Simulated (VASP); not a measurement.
Crystal: Zn.

```
CELL_PARAMETERS angstrom
2.85387 0.00000 0.00000
-1.42694 2.47153 0.00000
0.00000 0.00000 9.20431
ATOMIC_POSITIONS crystal
Zn 0.00000 0.00000 0.00000
Zn 0.00000 0.00000 0.50000
Zn 0.33333 0.66667 0.75000
Zn 0.66667 0.33333 0.25000
```

| Property | Result |
| --- | --- |
| Program | VASP 6.6.1 |
| Task | relaxation of cell and atoms |
| Functional | PBEsol |
| Potentials or basis | VASP PAW PBE potentials, release 64 (Zn) |
| Cutoff | 500 eV |
| k mesh | 9 × 9 × 2 |
| Occupations | gaussian, width 0.1 eV |
| Spin | no spin polarisation |

At the start: pressure -8.3 GPa; volume 16.23 Å³/atom.

Q: How do energy, volume and symmetry change on relaxing?

A: Over 5 steps the energy falls by 60.8 meV/atom and the volume is 14.24 Å³/atom (-12.3 %); space group P6_3/mmc (No. 194, to 0.1 Å) before and after.

Step by step:
| step | energy change (eV) | largest force (eV/Å) | pressure (GPa) | volume (Å³) |
| --- | --- | --- | --- | --- |
| 1 | 0.0000 | 0.0000 | -8.30 | 64.92 |
| 2 | -0.2409 | 0.0000 | -0.75 | 57.33 |
| 3 | -0.2416 | 0.0000 | -0.03 | 56.91 |
| 4 | -0.2416 | 0.0000 | -0.28 | 57.06 |
| 5 | -0.2432 | 0.0000 | -0.15 | 56.95 |

Final structure:
```cif
data_structure
_symmetry_space_group_name_H-M 'P 1'
_symmetry_Int_Tables_number 1
_cell_length_a 2.7390
_cell_length_b 2.7390
_cell_length_c 8.7651
_cell_angle_alpha 90.000
_cell_angle_beta 90.000
_cell_angle_gamma 120.000
_cell_volume 56.95
loop_
_atom_site_label
_atom_site_type_symbol
_atom_site_fract_x
_atom_site_fract_y
_atom_site_fract_z
_atom_site_occupancy
Zn1 Zn 0.00000 0.00000 0.00000 1
Zn2 Zn 0.00000 0.00000 0.50000 1
Zn3 Zn 0.33333 0.66667 0.75000 1
Zn4 Zn 0.66667 0.33333 0.25000 1
```

Caveat: the PAW data sets were made with another functional, which shifts forces and pressure a little.

The PBEsol cell relaxation behind this (4 atoms in its input) took 2.3 min of wall time on one MPI rank of Intel Xeon 8481C. Launch command: `mpirun -np 1 vasp_std > vasp.out`. The host was shared, so the time is rough.
